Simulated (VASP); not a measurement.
# CdTe (Imm2) in VASP: a series of runs

The runs below take CdTe through single point, with PBE.

Everything below comes from runs of VASP 6.6.1. Logs are shortened: lines on timing, memory, paths and dates and some standing lists are left out, and cuts for length are marked.

## 1. The cell of the first run

The structure is orthorhombic, space group Imm2 (No. 44). Conventional cell: a = 4.487 Å, b = 4.578 Å, c = 6.410 Å, α = 90.00°, β = 90.00°, γ = 90.00°. Within 3.6 Å of Cd (site symmetry mm2) lie 4 Te at 2.76 to 2.79 Å. Within 3.6 Å of Te (site symmetry mm2) lie 4 Cd at 2.76 to 2.79 Å.

## 2. Single point, PBE

The input, INCAR:

```
  PREC = Accurate
  ENCUT = 520
  EDIFF = 1E-6
  ISMEAR = 0
  SIGMA = 0.05
  LREAL = F
  LASPH = T
  NELM = 60
  ALGO = Normal
  ISIF = 2
  LWAVE = F
  LCHARG = T
  GGA = PE
  LELF = T
  LVHAR = T
  NBANDS = 16
```

The input, KPOINTS:

```
Automatic mesh
0
Gamma
  6 6 6
```

The input, POSCAR:

```
CdTe
1.0
    0.0320500000      3.2050000000      3.2050000000
    3.2050000000      0.0320500000      3.2050000000
    3.2370500000      3.2370500000      0.0000000000
Cd Te
1 1
Direct
    0.0000000000      0.0000000000      0.0000000000
    0.2500000000      0.2500000000      0.2500000000
```

Potentials or basis: VASP PAW PBE potentials, release 64 (Cd, Te).

On the command line:

```
cat potpaw_PBE.64/Cd/POTCAR potpaw_PBE.64/Te/POTCAR > POTCAR
mpirun -np 1 vasp_std > vasp.out
```

OUTCAR:

```text
PREC = Accurate
   ENCUT = 520
   EDIFF = 1E-6
   ISMEAR = 0
   LREAL = F
   LASPH = T
   NELM = 60
   ISIF = 2
   GGA = PE

 ion  position               nearest neighbor table
   1  0.000  0.000  0.000-   2 2.76   2 2.76   2 2.79   2 2.79
   2  0.250  0.250  0.250-   1 2.76   1 2.76   1 2.79   1 2.79

  LATTYP: Found a body centered orthorhombic cell.
 ALAT       =     4.4872289227
 B/A-ratio  =     1.0202020202
 C/A-ratio  =     1.4284985479

  Lattice vectors:

 A1 = (   3.2050000000,   0.0320500000,  -3.2050000000)
 A2 = (  -3.2050000000,  -0.0320500000,  -3.2050000000)
 A3 = (   0.0320500000,   3.2050000000,   3.2050000000)

Analysis of symmetry for initial positions (statically):
=====================================================================
 Subroutine PRICEL returns:
 Original cell was already a primitive cell.

 Routine SETGRP: Setting up the symmetry group for a
 body centered orthorhombic supercell.

 Subroutine GETGRP returns: Found  4 space group operations
 (whereof  4 operations were pure point group operations)
 out of a pool of  8 trial point group operations.

The static configuration has the point symmetry C_2v.

Analysis of symmetry for dynamics (positions and initial velocities):
=====================================================================
 Subroutine PRICEL returns:
 Original cell was already a primitive cell.

 Routine SETGRP: Setting up the symmetry group for a
 body centered orthorhombic supercell.

 Subroutine GETGRP returns: Found  4 space group operations
 (whereof  4 operations were pure point group operations)
 out of a pool of  8 trial point group operations.

The dynamic configuration has the point symmetry C_2v.

 Subroutine INISYM returns: Found  4 space group operations
 (whereof  4 operations are pure point group operations),
 and found     1 'primitive' translations

----------------------------------------------------------------------------------------

                                     Primitive cell

  volume of cell :      65.8371

  direct lattice vectors                    reciprocal lattice vectors
     0.032050000  3.205000000  3.205000000    -0.157582061  0.157582061  0.156006240
     3.205000000  0.032050000  3.205000000     0.157582061 -0.157582061  0.156006240
     3.237050000  3.237050000  0.000000000     0.154461624  0.154461624 -0.156006240

  length of vectors
     4.532667780  4.532667780  4.577880012     0.272033378  0.272033378  0.268430128

  position of ions in fractional coordinates (direct lattice)
     0.000000000  0.000000000  0.000000000
     0.250000000  0.250000000  0.250000000

  ion indices of the primitive-cell ions
   primitive index   ion index
                 1           1
                 2           2

----------------------------------------------------------------------------------------

 KPOINTS: Automatic mesh

Automatic generation of k-mesh.
 Grid dimensions read from file:
 generate k-points for:    6    6    6

 Generating k-lattice:

  Cartesian coordinates                     Fractional coordinates (reciprocal lattice)
    -0.026263677  0.026263677  0.026001040     0.166666667  0.000000000  0.000000000
     0.026263677 -0.026263677  0.026001040     0.000000000  0.166666667  0.000000000
     0.025743604  0.025743604 -0.026001040    -0.000000000 -0.000000000  0.166666667

  Length of vectors
     0.045338896  0.045338896  0.044738355

  Shift w.r.t. Gamma in fractional coordinates (k-lattice)
     0.000000000  0.000000000  0.000000000

 Subroutine IBZKPT returns following result:
 ===========================================

 Found     46 irreducible k-points:

 Following reciprocal coordinates:
            Coordinates               Weight
  0.000000  0.000000  0.000000      1.000000
  0.166667 -0.000000  0.000000      4.000000
  0.333333 -0.000000  0.000000      4.000000
  0.500000 -0.000000  0.000000      2.000000
  0.166667  0.166667  0.000000      2.000000
  0.333333  0.166667  0.000000      4.000000
[... 16 lines left out ...]
 -0.166667  0.333333  0.166667      4.000000
  0.500000  0.500000  0.166667      4.000000
 [... further k-points ...]
   k-points           NKPTS =     46   k-points in BZ     NKDIM =     46   number of bands    NBANDS=     16
   number of dos      NEDOS =    301   number of ions     NIONS =      2
   total plane-waves  NPLWV =  46656
   dimension x,y,z NGX =    36 NGY =   36 NGZ =   36
   dimension x,y,z NGXF=    72 NGYF=   72 NGZF=   72
   ions per type =               1   1
   NGX,Y,Z   is equivalent  to a cutoff of  13.20, 13.20, 13.07 a.u.
   NGXF,Y,Z  is equivalent  to a cutoff of  26.41, 26.41, 26.15 a.u.
 SYSTEM =  unknown system
   PREC   = accura    normal or accurate (medium, high low for compatibility)
   ISTART =      0    job   : 0-new  1-cont  2-samecut
   ICHARG =      2    charge: 1-file 2-atom 10-const
   ISPIN  =      1    spin polarized calculation?
   LNONCOLLINEAR =      F non collinear calculations
   LSORBIT =      F    spin-orbit coupling
   LASPH  =      T    aspherical Exc in radial PAW
   ENCUT  =  520.0 eV  38.22 Ry    6.18 a.u.   8.43  8.43  8.51*2*pi/ulx,y,z
   NELM   =     60;   NELMIN=  2; NELMDL= -5     # of ELM steps
   EDIFF  = 0.1E-05   stopping-criterion for ELM
   LREAL  =      F    real-space projection
   EDIFFG = 0.1E-04   stopping-criterion for IOM
   NSW    =      0    number of steps for IOM
   IBRION =     -1    ionic relax: 0-MD 1-quasi-New 2-CG
   NFREE  =      0    steps in history (QN), initial steepest desc. (CG)
   ISIF   =      2    stress and relaxation
   ISYM   =      2    0-nonsym 1-usesym 2-fastsym
   POTIM  = 0.5000    time-step for ionic-motion
   TEBEG  =    0.0;   TEEND  =   0.0 temperature during run
   PSTRESS=    0.0 pullay stress
   NELECT =      18.0000    total number of electrons
   NUPDOWN=      -1.0000    fix difference up-down
   EMIN   =  10.00;   EMAX   =-10.00  energy-range for DOS
   EFERMI =   0.00;   METHOD = LEGACY
   ISMEAR =     0;   SIGMA  =   0.05  broadening in eV -4-tet -1-fermi 0-gaus
   EFERMI_NEDOS =   21; number of points for ismear=-14 and -15
   IALGO  =     38    algorithm
   IMIX   =      4    mixing-type and parameters
     AMIX     =   0.40;   BMIX     =  1.00
     AMIX_MAG =   1.60;   BMIX_MAG =  1.00
  volume/ion in A,a.u.               =      32.92       222.15
  Fermi-wavevector in a.u.,A,eV,Ry     =   1.062532  2.007895 15.360634  1.128975
  Thomas-Fermi vector in A             =   2.197986
   LORBIT       =      0    0 simple, 1 ext, 2 COOP (PROOUT), +10 PAW based schemes
   GGA     = PE    functional components
   LHFCALC =     F    Hartree Fock is set to
   AEXX    =    0.0000 exact exchange contribution
   IVDW    =     0    specifies the selected vdW correction
   LEPSILON=     F    determine dielectric tensor
   LRPA    =     F    only Hartree local field effects (RPA)
 non-spin polarized calculation
 Gauss-broadening in eV      SIGMA  =   0.05
  energy-cutoff  :      520.00
  volume of cell :       65.84
 maximum number of plane-waves:      1803
 NGX is ok and might be reduce to    36
   NGX = 17   NGY = 17   NGZ = 17

 number of electron      17.9999998 magnetization

 Free energy of the ion-electron system (eV)
  ---------------------------------------------------
  ext. energy  EPLUGINS =         0.00000000
  ---------------------------------------------------
  free energy    TOTEN  =        -4.71712401 eV

  energy without entropy =       -4.71712401  energy(sigma->0) =       -4.71712401

 E-fermi :   2.8988     XC(G=0):  -8.7310

 val. band max:        2.6939595809   @ k =   0.0000   0.0000   0.0000
 cond. band min:       3.5312261172   @ k =   0.0000   0.0000   0.0000
 fundamental gap:      0.8372665363
 Fermi energy:         2.8988447787

 k-point     1 :       0.0000    0.0000    0.0000
  band No.  band energies     occupation
      1      -8.7107      2.00000
      2      -5.7630      2.00000
      3      -5.7531      2.00000
      4      -5.7437      2.00000
      5      -5.4676      2.00000
      6      -5.4674      2.00000
[... 8 lines left out ...]
     15      12.0730      0.00000
     16      12.0757      0.00000

 k-point     2 :       0.1667   -0.0000    0.0000
  band No.  band energies     occupation
      1      -8.6007      2.00000
      2      -5.7347      2.00000
      3      -5.7225      2.00000
      4      -5.6720      2.00000
      5      -5.4694      2.00000
      6      -5.4693      2.00000
[... 8 lines left out ...]
     15      11.1079      0.00000
     16      11.1956      0.00000

 k-point     3 :       0.3333   -0.0000    0.0000
  band No.  band energies     occupation
      1      -8.3810      2.00000
      2      -5.6961      2.00000
      3      -5.6868      2.00000
      4      -5.4655      2.00000
      5      -5.4654      2.00000
      6      -5.3649      2.00000
[... 8 lines left out ...]
     15      11.4834      0.00000
     16      11.6422      0.00000

 k-point     4 :       0.5000   -0.0000    0.0000
  band No.  band energies     occupation
      1      -8.2741      2.00000
      2      -5.6813      2.00000
      3      -5.6736      2.00000
      4      -5.4581      2.00000
      5      -5.4580      2.00000
      6      -5.0751      2.00000
[... 8 lines left out ...]
     15      12.9690      0.00000
     16      13.1525      0.00000

 k-point     5 :       0.1667    0.1667    0.0000
  band No.  band energies     occupation
      1      -8.5678      2.00000
      2      -5.7230      2.00000
      3      -5.7012      2.00000
      4      -5.6691      2.00000
      5      -5.4766      2.00000
      6      -5.4591      2.00000
[... 8 lines left out ...]
     15      11.9559      0.00000
     16      12.3150      0.00000

 k-point     6 :       0.3333    0.1667    0.0000
  band No.  band energies     occupation
      1      -8.3875      2.00000
      2      -5.6911      2.00000
      3      -5.6602      2.00000
      4      -5.5298      2.00000
      5      -5.4529      2.00000
      6      -5.3917      2.00000
[... 8 lines left out ...]
     15      12.4106      0.00000
     16      12.5302      0.00000

 k-point     7 :       0.5000    0.1667    0.0000
  band No.  band energies     occupation
      1      -8.2447      2.00000
      2      -5.6701      2.00000
      3      -5.6434      2.00000
      4      -5.4871      2.00000
      5      -5.4550      2.00000
      6      -5.0525      2.00000
[... 8 lines left out ...]
     15      12.7926      0.00000
     16      13.0782      0.00000

 k-point     8 :      -0.3333    0.1667    0.0000
  band No.  band energies     occupation
      1      -8.2760      2.00000
      2      -5.6678      2.00000
      3      -5.6587      2.00000
      4      -5.4734      2.00000
      5      -5.4709      2.00000
      6      -5.1454      2.00000
[... 8 lines left out ...]
     15      11.9729      0.00000
     16      13.2601      0.00000

 k-point     9 :      -0.1667    0.1667    0.0000
  band No.  band energies     occupation
      1      -8.4525      2.00000
      2      -5.6983      2.00000
      3      -5.6903      2.00000
      4      -5.5323      2.00000
      5      -5.4802      2.00000
      6      -5.4442      2.00000
[... 8 lines left out ...]
     15      11.7739      0.00000
     16      12.5657      0.00000
[... 172 lines left out ...]
 k-point    19 :      -0.1667    0.0000    0.1667
  band No.  band energies     occupation
      1      -8.4601      2.00000
      2      -5.7115      2.00000
      3      -5.6919      2.00000
      4      -5.5309      2.00000
      5      -5.4781      2.00000
      6      -5.4430      2.00000
[... 8 lines left out ...]
     15      11.7020      0.00000
     16      12.5291      0.00000

 k-point    20 :       0.3333    0.3333    0.1667
  band No.  band energies     occupation
      1      -8.3921      2.00000
      2      -5.6841      2.00000
      3      -5.6791      2.00000
      4      -5.5257      2.00000
      5      -5.4526      2.00000
      6      -5.3915      2.00000
[... 8 lines left out ...]
     15      12.4518      0.00000
     16      12.5285      0.00000

 k-point    21 :       0.5000    0.3333    0.1667
  band No.  band energies     occupation
      1      -8.2526      2.00000
      2      -5.6542      2.00000
      3      -5.6351      2.00000
      4      -5.5148      2.00000
      5      -5.4539      2.00000
      6      -5.1306      2.00000
[... 8 lines left out ...]
     15      13.0566      0.00000
     16      14.2205      0.00000

 k-point    22 :      -0.3333    0.3333    0.1667
  band No.  band energies     occupation
      1      -8.1825      2.00000
      2      -5.6422      2.00000
      3      -5.6155      2.00000
      4      -5.4955      2.00000
      5      -5.4656      2.00000
      6      -4.9089      2.00000
[... 8 lines left out ...]
     15      13.2214      0.00000
     16      13.9470      0.00000

 k-point    23 :      -0.1667    0.3333    0.1667
  band No.  band energies     occupation
      1      -8.2455      2.00000
      2      -5.6426      2.00000
      3      -5.6354      2.00000
      4      -5.5156      2.00000
      5      -5.4544      2.00000
      6      -5.1212      2.00000
[... 8 lines left out ...]
     15      13.1514      0.00000
     16      14.3215      0.00000

 k-point    24 :       0.5000    0.5000    0.1667
  band No.  band energies     occupation
      1      -8.1885      2.00000
      2      -5.6159      2.00000
      3      -5.6131      2.00000
      4      -5.5370      2.00000
      5      -5.4431      2.00000
      6      -4.9936      2.00000
[... 8 lines left out ...]
     15      13.4478      0.00000
     16      14.3513      0.00000

 [... further k-points ...]
[... 5 lines left out ...]
  --------------------------------------------------------------------------------------
  -------------------------------------------------------------------------------------
  Total        1.8246508      1.8246508      1.8227838     -0.3780753      0.0000000     -0.0000000
  in kB       44.4037536     44.4037536     44.3583196     -9.2006438      0.0000000     -0.0000000
  external PRESSURE =      44.3886089 kB  Pullay stress =       0.0000000 kB

 VOLUME and BASIS-vectors are now :
 -----------------------------------------------------------------------------
  energy-cutoff  :      520.00
  volume of cell :       65.84
      direct lattice vectors                 reciprocal lattice vectors
     0.032050000  3.205000000  3.205000000    -0.157582061  0.157582061  0.156006240
     3.205000000  0.032050000  3.205000000     0.157582061 -0.157582061  0.156006240
     3.237050000  3.237050000  0.000000000     0.154461624  0.154461624 -0.156006240

 POSITION                                       TOTAL-FORCE (eV/Angst)
 -----------------------------------------------------------------------------------
      0.00000      0.00000      0.00000         0.000000      0.000000      0.158917
      1.61852      1.61852      1.60250        -0.000000     -0.000000     -0.158917
 -----------------------------------------------------------------------------------
    total drift:                               -0.000000     -0.000000     -0.000170

  FREE ENERGIE OF THE ION-ELECTRON SYSTEM (eV)
  ---------------------------------------------------
  free  energy   TOTEN  =        -4.7171240054 eV

  energy  without entropy=       -4.7171240054  energy(sigma->0) =       -4.71712401
```

It took 58 s on 1 thread of Intel Xeon Platinum 8375C at 2.90GHz (Ice Lake), shared host; peak memory 0.22 GiB.

Results:

- Free energy: -4.7171 eV
- Pressure: 4.4 GPa
- Largest force: 0.159 eV/Å
- Band gap on the k mesh: 0.84 eV, direct

Forces in eV/Å, atoms in the order of the input:
```
Cd   0.000  0.000  0.159
Te   0.000  0.000 -0.159
```

Levels at points of the mesh, in eV from the valence-band top:
```tsv
k point	band 5	band 6	band 7	band 8	band 9	band 10	band 11	band 12	band 13	band 14
(0.00, 0.00, 0.00)	-8.16	-8.16	-0.07	-0.04	0.00	0.84	4.43	4.54	4.65	7.47
(0.50, 0.00, 0.00)	-8.15	-7.77	-4.66	-0.90	-0.89	1.77	5.05	5.16	7.05	8.78
(0.50, 0.50, 0.00)	-8.13	-7.63	-4.51	-2.09	-1.94	2.44	2.68	8.99	9.25	9.27
(0.00, 0.00, 0.50)	-8.15	-7.79	-4.65	-0.83	-0.82	1.86	5.11	5.23	7.07	8.71
(0.50, 0.00, 0.50)	-8.13	-7.63	-4.51	-2.02	-2.02	2.49	2.62	8.91	9.25	9.35
```

Caveat: spin-orbit coupling is left out, which moves the levels of the heavy elements. A hybrid or GW would open this gap; PBE tends to underestimate it.

## 3. Single point, PBE

The input, INCAR:

```
SYSTEM = CdTe
PREC = Accurate
ENCUT = 520
EDIFF = 1E-6
ISMEAR = 0
SIGMA = 0.05
LREAL = .FALSE.
LASPH = .TRUE.
NELM = 60
ALGO = Normal
ISIF = 2
LWAVE = .FALSE.
LCHARG = .FALSE.
GGA = PE
NBANDS = 16
```

The input, KPOINTS:

```
Automatic mesh
0
G
  6 6 6
  0 0 0
```

The input, POSCAR:

```
CdTe
1.0
    0.0480750000      3.2050000000      3.2050000000
    3.2050000000      0.0480750000      3.2050000000
    3.2530750000      3.2530750000      0.0000000000
Cd Te
1 1
Direct
    0.0000000000      0.0000000000      0.0000000000
    0.2500000000      0.2500000000      0.2500000000
```

Potentials or basis: VASP PAW PBE potentials, release 64 (Cd, Te).

On the command line:

```
cat potpaw_PBE.64/Cd/POTCAR potpaw_PBE.64/Te/POTCAR > POTCAR
mpirun -np 1 vasp_std > vasp.out
```

Run time: 53 s. Hardware: 1 thread of Intel Xeon Platinum 8375C at 2.90GHz (Ice Lake), shared host; peak memory 0.22 GiB.

It converged, with:

```
Free energy            : -4.7122 eV
Pressure               : 4.5 GPa
Largest force          : 0.239 eV/Å
Band gap on the k mesh : 0.82 eV, direct
```

Forces on the atoms (eV/Å):
```
Cd   0.000  0.000  0.239
Te   0.000  0.000 -0.239
```

Stress tensor (GPa, compression positive):
```
 4.49 -1.38  0.00
-1.38  4.49  0.00
 0.00  0.00  4.48
```

Levels at points of the mesh, in eV from the valence-band top:
| k point | band 5 | band 6 | band 7 | band 8 | band 9 | band 10 | band 11 | band 12 | band 13 | band 14 |
| --- | --- | --- | --- | --- | --- | --- | --- | --- | --- | --- |
| (0.00, 0.00, 0.00) | -8.18 | -8.18 | -0.10 | -0.06 | 0.00 | 0.82 | 4.36 | 4.53 | 4.69 | 7.46 |
| (0.50, 0.00, 0.00) | -8.17 | -7.78 | -4.69 | -0.94 | -0.93 | 1.72 | 4.99 | 5.15 | 7.03 | 8.78 |
| (0.50, 0.50, 0.00) | -8.15 | -7.65 | -4.53 | -2.15 | -1.91 | 2.38 | 2.71 | 8.97 | 9.23 | 9.26 |
| (0.00, 0.00, 0.50) | -8.17 | -7.82 | -4.66 | -0.84 | -0.81 | 1.87 | 5.08 | 5.26 | 7.06 | 8.67 |
| (0.50, 0.00, 0.50) | -8.15 | -7.65 | -4.53 | -2.03 | -2.03 | 2.48 | 2.60 | 8.81 | 9.22 | 9.41 |

Caveat: spin-orbit coupling is left out, which moves the levels of the heavy elements.
